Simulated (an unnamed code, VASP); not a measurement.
**Two plane-wave programs on PbSe**

```
Pb Se
1.0
     0.00000    3.06215    3.06215
     3.06215    0.00000    3.06215
     3.06215    3.06215    0.00000
Pb Se
1 1
Direct
  0.98775 0.98775 0.01225
  0.50000 0.50000 0.50000
```

Change from the starting cell: all Pb atoms moved +0.075 Å, as atom 1 towards its neighbour atom 2 (Se) at 3.062 Å.

Alike in both runs: task single point; functional PBE; dispersion D3(BJ); k mesh 10 × 10 × 10; occupations gaussian, width 0.03 eV; no spin polarisation.

|  | VASP | unnamed code |
| --- | --- | --- |
| version | VASP 6.6.1 | unnamed code |
| potentials or method | VASP PAW PBE potentials, release 64 (Pb_d, Se) | scalar-relativistic, plane waves, PAW |
| plane-wave cutoff (eV) | 520 | 420 |
| valence electrons in the cell | 20 | 30 |

```tsv
	VASP	unnamed code	unnamed code less VASP
gap on the k mesh at the Fermi level (eV)	0.37	0.37	-0.005
least direct gap on the mesh (eV)	0.37	0.37	-0.005
pressure (GPa)	0.3	0.3	+0.02
traceless stress, the component that is largest in VASP (GPa)	0.16	0.16	-0.002
rms of the force components (eV/Å)	0.031	0.030	-0.0010
```

Atom by atom the forces differ by 0.001 eV/Å (rms over components). VASP's potentials hold 20 valence electrons a cell and the unnamed code's 30, so a difference there can come from the potentials and not from the codes.

Spin-orbit coupling is off throughout.

Time and hardware:

|  | VASP | unnamed code |
| --- | --- | --- |
| wall time | not given | 12 s |
| run on | 1 core | 1 thread |
| processor | Intel Xeon 6975P-C (Granite Rapids) | not recorded |
| launch command | `mpirun -np 1 vasp_std > vasp.out` | `dft run input.yaml --threads 1 --pin off --max-ram 1228MiB --backend cpu --events-out ev --progress --plain --runs-dir out` |

Each run was timed once on a shared host, so it is rough. A run may also have computed things that aren't shown. The unnamed code was a development build.
